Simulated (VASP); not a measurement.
Runs of VASP 6.6.1 on C. The structure is that of space group Fd-3m (No. 227), or close to it. The cells are those of the table. 

```tsv
task	cell	k mesh	smearing	gap on the mesh (eV)	pressure (GPa)	relaxed volume (Å³/atom)
relaxation of cell and atoms	relaxed from a = 2.522 Å, angles 60.0°, 2 atoms	10 × 10 × 10	gaussian 0.1 eV	4.20	-0.1	5.52
single point	a = 2.472 Å, angles 60.0°, 2 atoms	12 × 12 × 12	gaussian 0.02 eV	(b)	16.0	-
single point	a = 2.522 Å, angles 60.0°, 2 atoms	12 × 12 × 12	gaussian 0.02 eV	4.12	(a)	-
relaxation of cell and atoms	relaxed from a = 2.498 Å, angles 60.0°, 2 atoms	12 × 12 × 12	gaussian 0.02 eV	4.19	0.0	5.52
```

Alike in all rows: level LDA; potentials or basis VASP PAW LDA potentials, release 64 (C); no spin polarisation; cutoff (eV) 600.

Task: Estimate the missing entries.

Result: (a) -12.4; (b) 4.27.

Caveats: the cell stands under pressure (at least some runs); the cell stands under tension (at least some runs).

A k mesh can miss the band edges.

Wall times with 2 atoms in the input: LDA cell relaxation (2 runs), 5.5 to 9.9 s each on one MPI rank of Intel Xeon 8481C; LDA single point (2 runs), 10 to 11 s each on one MPI rank of Intel Xeon (Emerald Rapids). This isn't a like-for-like benchmark. The hosts were shared with other jobs.
